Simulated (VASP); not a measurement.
# Mo2C in VASP: notebook

Mo2C is run at these levels: PBE+D3(BJ); tasks: single point.

Program: VASP 6.6.1. These are calculated values, not measurements. Logs are shortened: lines on timing, memory, paths and dates and some standing lists are left out, and cuts for length are marked.

**1. The cell of the first run**

The cell holds a slab with vacuum, 3 atoms: a = 3.047 Å, b = 3.047 Å, c = 30.000 Å, α = 90.00°, β = 90.00°, γ = 120.00°.

**2. Single point, PBE+D3(BJ)**

The input, INCAR:

```
ALGO = Normal ; DIPOL = 0.5 0.5 0.500
EDIFF = 1E-6 ; ENCUT = 520
GGA = PE ; GGA_COMPAT = False
IDIPOL = 3 ; ISIF = 2
ISMEAR = 0 ; IVDW = 12
LASPH = True ; LCHARG = False
LDIPOL = True ; LREAL = False
LWAVE = False ; NBANDS = 23
NELM = 120 ; NELMDL = -8
PREC = Accurate ; SIGMA = 0.1
```

The input, KPOINTS:

```
k-points
0
Gamma
  6 6 1
```

The input, POSCAR:

```
Mo2C
1.0
    3.0473200000      0.0000000000      0.0000000000
   -1.5236600000      2.6390565335      0.0000000000
    0.0000000000      0.0000000000     30.0000000000
Mo C
2 1
Direct
    0.3333333333      0.6666666667      0.5409597310
    0.6666666667      0.3333333333      0.4590402690
    0.0000000000      0.0000000000      0.5000000000
```

Potentials or basis: VASP PAW PBE potentials, release 64 (Mo_sv, C).

The run is started by

```console
$ cat potpaw_PBE.64/Mo_sv/POTCAR potpaw_PBE.64/C/POTCAR > POTCAR
$ mpirun -np 1 vasp_std > vasp.out
```

OUTCAR:

```text
EDIFF = 1E-6
   ENCUT = 520
   GGA = PE
   ISIF = 2
   ISMEAR = 0
   IVDW = 12
   LASPH = True
   LREAL = False
   NELM = 120
   NELMDL = -8
   PREC = Accurate
 IVDW          = 12

 ion  position               nearest neighbor table
   1  0.333  0.667  0.541-   3 2.15   3 2.15   3 2.15   2 3.02   2 3.02   2 3.02
   2  0.667  0.333  0.459-   3 2.15   3 2.15   3 2.15   1 3.02   1 3.02   1 3.02
   3  0.000  0.000  0.500-   1 2.15   2 2.15   2 2.15   1 2.15   2 2.15   1 2.15

  LATTYP: Found a hexagonal cell.
 ALAT       =     3.0473200000
 C/A-ratio  =     9.8447160128

  Lattice vectors:

 A1 = (   3.0473200000,   0.0000000000,   0.0000000000)
 A2 = (  -1.5236600000,   2.6390565335,   0.0000000000)
 A3 = (   0.0000000000,   0.0000000000,  30.0000000000)

Analysis of symmetry for initial positions (statically):
=====================================================================
 Subroutine PRICEL returns:
 Original cell was already a primitive cell.

 Routine SETGRP: Setting up the symmetry group for a
 hexagonal supercell.

 Subroutine GETGRP returns: Found 12 space group operations
 (whereof 12 operations were pure point group operations)
 out of a pool of 24 trial point group operations.

The static configuration has the point symmetry D_3d.

Analysis of symmetry for dynamics (positions and initial velocities):
=====================================================================
 Subroutine PRICEL returns:
 Original cell was already a primitive cell.

 Routine SETGRP: Setting up the symmetry group for a
 hexagonal supercell.

 Subroutine GETGRP returns: Found 12 space group operations
 (whereof 12 operations were pure point group operations)
 out of a pool of 24 trial point group operations.

The dynamic configuration has the point symmetry D_3d.

 Subroutine INISYM returns: Found 12 space group operations
 (whereof 12 operations are pure point group operations),
 and found     1 'primitive' translations

----------------------------------------------------------------------------------------

                                     Primitive cell

  volume of cell :     241.2615

  direct lattice vectors                    reciprocal lattice vectors
     3.047320000  0.000000000  0.000000000     0.328157200  0.189461648  0.000000000
    -1.523660000  2.639056533  0.000000000     0.000000000  0.378923296  0.000000000
     0.000000000  0.000000000 30.000000000     0.000000000  0.000000000  0.033333333

  length of vectors
     3.047320000  3.047320000 30.000000000     0.378923296  0.378923296  0.033333333

  position of ions in fractional coordinates (direct lattice)
     0.333333333  0.666666667  0.540959731
     0.666666667  0.333333333  0.459040269
     0.000000000  0.000000000  0.500000000

  ion indices of the primitive-cell ions
   primitive index   ion index
                 1           1
                 2           2
                 3           3

----------------------------------------------------------------------------------------

 KPOINTS: k-points

Automatic generation of k-mesh.
 Grid dimensions read from file:
 generate k-points for:    6    6    1

 Generating k-lattice:

  Cartesian coordinates                     Fractional coordinates (reciprocal lattice)
     0.054692867  0.031576941  0.000000000     0.166666667 -0.000000000  0.000000000
     0.000000000  0.063153883  0.000000000     0.000000000  0.166666667  0.000000000
     0.000000000  0.000000000  0.033333333     0.000000000  0.000000000  1.000000000

  Length of vectors
     0.063153883  0.063153883  0.033333333

  Shift w.r.t. Gamma in fractional coordinates (k-lattice)
     0.000000000  0.000000000  0.000000000

 Subroutine IBZKPT returns following result:
 ===========================================

 Found      7 irreducible k-points:

 Following reciprocal coordinates:
            Coordinates               Weight
  0.000000  0.000000  0.000000      1.000000
  0.166667  0.000000  0.000000      6.000000
  0.333333  0.000000  0.000000      6.000000
  0.500000  0.000000  0.000000      3.000000
  0.166667  0.166667  0.000000      6.000000
  0.333333  0.166667  0.000000     12.000000
  0.333333  0.333333  0.000000      2.000000
   k-points           NKPTS =      7   k-points in BZ     NKDIM =      7   number of bands    NBANDS=     23
   number of dos      NEDOS =    301   number of ions     NIONS =      3
   total plane-waves  NPLWV = 129024
   dimension x,y,z NGX =    24 NGY =   24 NGZ =  224
   dimension x,y,z NGXF=    48 NGYF=   48 NGZF=  448
   ions per type =               2   1
   NGX,Y,Z   is equivalent  to a cutoff of  13.09, 13.09, 12.41 a.u.
   NGXF,Y,Z  is equivalent  to a cutoff of  26.19, 26.19, 24.83 a.u.
 SYSTEM =  unknown system
   PREC   = accura    normal or accurate (medium, high low for compatibility)
   ISTART =      0    job   : 0-new  1-cont  2-samecut
   ICHARG =      2    charge: 1-file 2-atom 10-const
   ISPIN  =      1    spin polarized calculation?
   LNONCOLLINEAR =      F non collinear calculations
   LSORBIT =      F    spin-orbit coupling
   LASPH  =      T    aspherical Exc in radial PAW
   ENCUT  =  520.0 eV  38.22 Ry    6.18 a.u.   5.67  5.67 55.78*2*pi/ulx,y,z
   NELM   =    120;   NELMIN=  2; NELMDL= -8     # of ELM steps
   EDIFF  = 0.1E-05   stopping-criterion for ELM
   LREAL  =      F    real-space projection
   EDIFFG = 0.1E-04   stopping-criterion for IOM
   NSW    =      0    number of steps for IOM
   IBRION =     -1    ionic relax: 0-MD 1-quasi-New 2-CG
   NFREE  =      0    steps in history (QN), initial steepest desc. (CG)
   ISIF   =      2    stress and relaxation
   ISYM   =      2    0-nonsym 1-usesym 2-fastsym
   POTIM  = 0.5000    time-step for ionic-motion
   TEBEG  =    0.0;   TEEND  =   0.0 temperature during run
   PSTRESS=    0.0 pullay stress
   NELECT =      32.0000    total number of electrons
   NUPDOWN=      -1.0000    fix difference up-down
   EMIN   =  10.00;   EMAX   =-10.00  energy-range for DOS
   EFERMI =   0.00;   METHOD = LEGACY
   ISMEAR =     0;   SIGMA  =   0.10  broadening in eV -4-tet -1-fermi 0-gaus
   EFERMI_NEDOS =   21; number of points for ismear=-14 and -15
   IALGO  =     38    algorithm
   IMIX   =      4    mixing-type and parameters
     AMIX     =   0.40;   BMIX     =  1.00
     AMIX_MAG =   1.60;   BMIX_MAG =  1.00
  volume/ion in A,a.u.               =      80.42       542.70
  Fermi-wavevector in a.u.,A,eV,Ry     =   0.834889  1.577712  9.483804  0.697040
  Thomas-Fermi vector in A             =   1.948356
   LORBIT       =      0    0 simple, 1 ext, 2 COOP (PROOUT), +10 PAW based schemes
   GGA     = PE    functional components
   LHFCALC =     F    Hartree Fock is set to
   AEXX    =    0.0000 exact exchange contribution
   IVDW    =    12    specifies the selected vdW correction
   LEPSILON=     F    determine dielectric tensor
   LRPA    =     F    only Hartree local field effects (RPA)
 non-spin polarized calculation
 Gauss-broadening in eV      SIGMA  =   0.10
  energy-cutoff  :      520.00
  volume of cell :      241.26
 maximum number of plane-waves:      6524
 NGX is ok and might be reduce to    24
   NGX = 11   NGY = 11   NGZ =111

 number of electron      31.9999996 magnetization

 dipolmoment           0.000000      0.000000      0.000000 electrons x Angstroem

 Free energy of the ion-electron system (eV)
  ---------------------------------------------------
  ext. energy  EPLUGINS =         0.00000000
  ---------------------------------------------------
  free energy    TOTEN  =       -28.47207764 eV

  energy without entropy =      -28.46014081  energy(sigma->0) =      -28.46610922

 E-fermi :  -2.0889     XC(G=0):  -2.7987

 val. band max:       -2.2971282827   @ k =   0.3333   0.1667   0.0000
 cond. band min:      -2.0429365348   @ k =   0.1667   0.1667   0.0000
 fundamental gap:      0.2541917480
 Fermi energy:        -2.0889202142

 k-point     1 :       0.0000    0.0000    0.0000
  band No.  band energies     occupation
      1     -63.5168      2.00000
      2     -63.4607      2.00000
      3     -37.9148      2.00000
      4     -37.4914      2.00000
      5     -37.2750      2.00000
      6     -37.2750      2.00000
[... 15 lines left out ...]
     22       0.7080      0.00000
     23       2.3158      0.00000

 k-point     2 :       0.1667    0.0000    0.0000
  band No.  band energies     occupation
      1     -63.4981      2.00000
      2     -63.4485      2.00000
      3     -37.8800      2.00000
      4     -37.5130      2.00000
      5     -37.3957      2.00000
      6     -37.3510      2.00000
[... 15 lines left out ...]
     22       1.7907      0.00000
     23       2.9596      0.00000

 k-point     3 :       0.3333    0.0000    0.0000
  band No.  band energies     occupation
      1     -63.4584      2.00000
      2     -63.4259      2.00000
      3     -37.8317      2.00000
      4     -37.7122      2.00000
      5     -37.5587      2.00000
      6     -37.4784      2.00000
[... 15 lines left out ...]
     22       2.7443      0.00000
     23       3.5878      0.00000

 k-point     4 :       0.5000    0.0000    0.0000
  band No.  band energies     occupation
      1     -63.4359      2.00000
      2     -63.4172      2.00000
      3     -37.8689      2.00000
      4     -37.8237      2.00000
      5     -37.5995      2.00000
      6     -37.5026      2.00000
[... 15 lines left out ...]
     22       2.9600      0.00000
     23       4.1496      0.00000

 k-point     5 :       0.1667    0.1667    0.0000
  band No.  band energies     occupation
      1     -63.4687      2.00000
      2     -63.4312      2.00000
      3     -37.8340      2.00000
      4     -37.6137      2.00000
      5     -37.5329      2.00000
      6     -37.4629      2.00000
[... 15 lines left out ...]
     22       2.4740      0.00000
     23       2.9417      0.00000

 k-point     6 :       0.3333    0.1667    0.0000
  band No.  band energies     occupation
      1     -63.4359      2.00000
      2     -63.4172      2.00000
      3     -37.8212      2.00000
      4     -37.7626      2.00000
      5     -37.5988      2.00000
      6     -37.5322      2.00000
[... 15 lines left out ...]
     22       2.5925      0.00000
     23       3.8571      0.00000

 k-point     7 :       0.3333    0.3333    0.0000
  band No.  band energies     occupation
      1     -63.4187      2.00000
      2     -63.4187      2.00000
      3     -37.7252      2.00000
      4     -37.7252      2.00000
      5     -37.7150      2.00000
      6     -37.5658      2.00000
[... 15 lines left out ...]
     22       3.6241      0.00000
     23       4.9799      0.00000

------------------------ aborting loop because EDIFF is reached ----------------------------------------

 vacuum level on the upper side and lower side of the slab       (xc-potential included)        -0.009        -0.009

 Edisp (eV)   -0.87191

 E8    (eV) :    -0.4086

  FORCE on cell =-STRESS in cart. coord.  units (eV):
  Direction    XX          YY          ZZ          XY          YZ          ZX
  --------------------------------------------------------------------------------------
  -------------------------------------------------------------------------------------
  Total      -6.08894    -6.08894    -3.63902     0.00000     0.00000    -0.00000
  in kB     -40.43562   -40.43562   -24.16613     0.00000     0.00000    -0.00000
  external pressure =      -35.01 kB  Pullay stress =        0.00 kB

 VOLUME and BASIS-vectors are now :
 -----------------------------------------------------------------------------
  energy-cutoff  :      520.00
  volume of cell :      241.26
      direct lattice vectors                 reciprocal lattice vectors
     3.047320000  0.000000000  0.000000000     0.328157200  0.189461648  0.000000000
    -1.523660000  2.639056533  0.000000000     0.000000000  0.378923296  0.000000000
     0.000000000  0.000000000 30.000000000     0.000000000  0.000000000  0.033333333

 POSITION                                       TOTAL-FORCE (eV/Angst)
 -----------------------------------------------------------------------------------
     -0.00000      1.75937     16.22879         0.000000      0.000000     -1.473913
      1.52366      0.87969     13.77121         0.000000     -0.000000      1.473913
      0.00000      0.00000     15.00000        -0.000000      0.000000      0.000000
 -----------------------------------------------------------------------------------
    total drift:                               -0.000000      0.000000      0.000000

  FREE ENERGIE OF THE ION-ELECTRON SYSTEM (eV)
  ---------------------------------------------------
  free  energy   TOTEN  =       -29.3439849730 eV

  energy  without entropy=      -29.3320481446  energy(sigma->0) =      -29.33801656

 vacuum level on the upper side and lower side of the slab         2.678         2.678
```

It took 92 s on 1 thread of Intel Xeon 8481C, shared host; peak memory 0.36 GiB.

What came out:

```yaml
Free_energy: -29.3440 eV
Largest_force: 1.474 eV/Å
Band_gap_on_the_k_mesh: zero (bands 16 and 17 overlap by 1.66 eV)
Dispersion_energy_per_atom: -0.291 eV
```

Forces on the atoms (eV/Å):
```
Mo   0.000  0.000 -1.474
Mo   0.000  0.000  1.474
C    0.000  0.000  0.000
```

Caveat: the k points lie up to 0.40 Å⁻¹ apart, too coarse for converged energies and pressures of a metal.

**3. Single point, PBE+D3(BJ)**

The input, INCAR:

```
ALGO = Normal
DIPOL = 0.5 0.5 0.500
EDIFF = 1E-6
ENCUT = 520
GGA = PE
GGA_COMPAT = F
IDIPOL = 3
ISIF = 2
ISMEAR = 0
IVDW = 12
LASPH = T
LCHARG = F
LDIPOL = T
LREAL = F
LWAVE = F
NBANDS = 23
NELM = 120
NELMDL = -8
PREC = Accurate
SIGMA = 0.1
```

The input, KPOINTS:

```
k-points
0
Gamma
  9 9 1
```

POSCAR is that of step 2.

Potentials or basis: VASP PAW PBE potentials, release 64 (Mo_sv, C).

The run is started by

```console
$ cat potpaw_PBE.64/Mo_sv/POTCAR potpaw_PBE.64/C/POTCAR > POTCAR
$ mpirun -np 1 vasp_std > vasp.out
```

It took 78 s on 1 thread of Intel Xeon 8481C, shared host; peak memory 0.37 GiB.

The run converged. Its results:

- Free energy: -29.2984 eV
- Largest force: 1.725 eV/Å
- Band gap on the k mesh: zero (bands 16 and 17 overlap by 1.41 eV)
- Dispersion energy per atom: -0.291 eV

Forces on the atoms (eV/Å):
```
Mo   0.000  0.000 -1.725
Mo   0.000  0.000  1.725
C    0.000  0.000  0.000
```

Levels at points of the mesh, in eV from the Fermi level:
| k point | band 12 | band 13 | band 14 | band 15 | band 16 | band 17 | band 18 | band 19 | band 20 | band 21 |
| --- | --- | --- | --- | --- | --- | --- | --- | --- | --- | --- |
| (0.00, 0.00, 0.00) | -4.33 | -2.12 | -1.13 | -1.13 | -0.62 | -0.61 | 0.17 | 0.17 | 1.04 | 1.04 |

The gap in the log of VASP goes by the Fermi energy; the results here count the filled bands.